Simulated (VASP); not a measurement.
TaN:

```
Ta N
1.0
     2.93800    0.00000    0.00000
    -1.46900    2.54438    0.00000
     0.00000    0.00000    2.88300
Ta N
1 1
Direct
  0.33333 0.66667 0.50000
  0.00000 0.00000 0.00000
```

Base run:

```yaml
Program: VASP 6.6.1
Functional: LDA
Potentials_or_basis: VASP PAW LDA potentials, release 64 (Ta_pv, N)
Cutoff: 600 eV
k_mesh: 7 × 7 × 7
Occupations: gaussian, width 0.05 eV
Spin: collinear spin
Starting_moments: "[0.8, -0.02] μB"
Fixed_moment: 1.5 μB
Hubbard_terms: Ta d U = 7.0 eV
```

Its results: pressure 28.6 GPa; site moments Ta +1.09; N +0.03 μB.

The run is repeated on the same cell with these changes: fixed moment from 1.5 μB to 2.2 μB; moments at the start from [0.8, -0.02] to [1.11, 0.12]. What comes out?

Pressure 43.3 GPa; site moments Ta +1.52; N +0.13 μB.

Caveats: the cell stands under pressure; the total moment is fixed, so each spin has its own Fermi level and the state may be an excited one.

Run times: of two timed runs behind this (LDA+U single point; inputs of 2 atoms), the shorter needed 23 s of wall time and the longer 26 s, on one MPI rank of Intel Xeon 8481C. Launch command: `mpirun -np 1 vasp_std > vasp.out`. The hosts were shared, so the times are rough.
